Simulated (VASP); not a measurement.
## SiNi2: single point with BLYP

Crystal: SiNi2.

```
Ni Si
1.0
     4.99000    0.00000    0.00000
     0.00000    3.72000    0.00000
     0.00000    0.00000    7.03000
Ni Si
8 4
Direct
  0.32500 0.75000 0.93700
  0.67500 0.25000 0.06300
  0.17500 0.25000 0.43700
  0.82500 0.75000 0.56300
  0.45800 0.75000 0.29700
  0.54200 0.25000 0.70300
  0.04200 0.25000 0.79700
  0.95800 0.75000 0.20300
  0.78600 0.75000 0.88600
  0.21400 0.25000 0.11400
  0.71400 0.25000 0.38600
  0.28600 0.75000 0.61400
```

```yaml
Program: VASP 6.6.1
Task: single point
Functional: BLYP
Potentials_or_basis: VASP PAW PBE potentials, release 64 (Ni, Si)
Cutoff: 520 eV
k_mesh: 5 × 5 × 3
Occupations: fermi-dirac, width 0.05 eV
Spin: collinear spin, ferromagnetic start
Starting_moments: "[1.0, 1.0, 1.0, 1.0, 1.0, 1.0, 1.0, 1.0, 0.0, 0.0, 0.0, 0.0] μB"
```

```yaml
Pressure: 13.3 GPa
Largest_force: 0.349 eV/Å
Band_gap_on_the_k_mesh: zero (filled and empty bands overlap)
Net_moment: 0.00 μB per cell
Valence_electrons_inside_the_program's_atomic_spheres: Ni 9.61, 9.51 (each value once); Si 1.64
```

Forces in eV/Å, atoms in the order of the input:
```
Ni   0.284  0.000  0.203
Ni  -0.284  0.000 -0.203
Ni  -0.284  0.000  0.203
Ni   0.284  0.000 -0.203
Ni   0.114  0.000 -0.103
Ni  -0.114  0.000  0.103
Ni  -0.114  0.000 -0.103
Ni   0.114  0.000  0.103
Si  -0.122  0.000  0.067
Si   0.122  0.000 -0.067
Si   0.122  0.000  0.067
Si  -0.122  0.000 -0.067
```

Stress tensor (GPa, compression positive):
```
12.89  0.00  0.00
 0.00 13.23  0.00
 0.00  0.00 13.91
```

Levels at points of the mesh, in eV from the Fermi level:
Spin up:
| k point | band 45 | band 46 | band 47 | band 48 | band 49 | band 50 | band 51 | band 52 |
| --- | --- | --- | --- | --- | --- | --- | --- | --- |
| (0.00, 0.00, 0.00) | -1.02 | -0.97 | -0.67 | -0.26 | 0.67 | 0.91 | 2.05 | 2.25 |
Spin down:
```csv
k point,band 44,band 45,band 46,band 47,band 48,band 49,band 50,band 51,band 52,band 53
"(0.00, 0.00, 0.00)",-1.11,-1.02,-0.97,-0.67,-0.26,0.67,0.91,2.05,2.25,2.56
```

Run time: 13 min on 1 thread of Intel Xeon 8481C, with other jobs on the host, peak memory 0.4 GiB.

Caveat: the cell stands under pressure; the moments typed at the start vanished in this run; the PAW data sets were made with another functional, which shifts forces and pressure a little.
